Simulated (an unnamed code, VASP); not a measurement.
# Two plane-wave programs on TaN

File INCAR:

```
SYSTEM = TaN
PREC = Accurate
ENCUT = 600
EDIFF = 1E-6
ISMEAR = 0
SIGMA = 0.1
LREAL = .False.
LASPH = .True.
NELM = 60
ALGO = Normal
ISIF = 3
LWAVE = .False.
LCHARG = .False.
GGA = CA
IBRION = 2
NSW = 100
EDIFFG = -0.05
```

File KPOINTS:

```
Automatic mesh
0
Gamma
  9 9 8
  0 0 0
```

Contents of POSCAR:

```
TaN
1.0
    2.9399421800      0.0000000000      0.0000000000
   -1.4699710900      2.5460646100      0.0000000000
    0.0000000000      0.0000000000      2.8901750800
Ta N
1 1
Direct
    0.0000000000      0.0000000000      0.5000000000
    0.6666666700      0.3333333300      0.0000000000
```

Input for the unnamed code:

```yaml
crystal:
  lattice:
    - [2.93994218, 0.0, 0.0]
    - [-1.46997109, 2.54606461, 0.0]
    - [0.0, 0.0, 2.89017508]
  atoms:
    - { symbol: Ta, position: [0.0, 0.0, 0.5] }
    - { symbol: "N", position: [0.66666667, 0.33333333, 0.0] }
basis:
  ecutwfc: 420
kpoints:
  mp_grid: { grid: [9, 9, 8] }
hamiltonian:
  xc: lda
  pseudopotentials: { kind: paw, paw: { folder: soft_1 } }
scf:
  occupations: { method: gaussian, width: 0.1 }
output:
  forces: true
  stress: true
  eigenvalues: true
relax:
  adjacent_minimum: "off"
  f_tol: 0.05
  max_steps: 80
  cell: { stress_tol: 0.5 }
```

Alike in both runs: task relaxation of cell and atoms; functional LDA; k mesh 9 × 9 × 8; occupations gaussian, width 0.1 eV; no spin polarisation.

|  | VASP | unnamed code |
| --- | --- | --- |
| version | VASP 6.6.1 | unnamed code |
| potentials or method | VASP PAW LDA potentials, release 64 (Ta_pv, N), cutoff 600 eV | scalar-relativistic, plane waves, PAW |
| valence electrons in the cell | 16 | 18 |

```csv
,VASP,unnamed code,unnamed code less VASP
"gap on the k mesh at the Fermi level, each at its own relaxed structure (eV)",none,none,-
relaxed volume (Å³/atom),10.50,10.43,-0.062
relaxed cell length with the largest relative difference (Å),2.913,2.906,-0.0062
```

LDA's correlation is that of Perdew and Zunger in VASP and of Perdew and Wang (1992) in the unnamed code. A gap of «none» marks a metal or a gap that the smearing closes. VASP's potentials hold 16 valence electrons a cell and the unnamed code's 18, so a difference there can come from the potentials and not from the codes.

Spin-orbit coupling is off throughout.

Cost of the runs:

- unnamed code: 3.1 s of wall time on 4 threads of an Intel Xeon Platinum 8259CL (Skylake/Cascade Lake), started by `dft run input.yaml --threads 4 --pin off --max-ram 10240MiB --backend cpu --events-out ev --progress --plain --runs-dir out`.

Each run was timed once on a host shared with other jobs, which can slow it. The unnamed code's time covers its whole relaxation, of 5 steps. The unnamed code was a development build. These times show the scale of the cost.
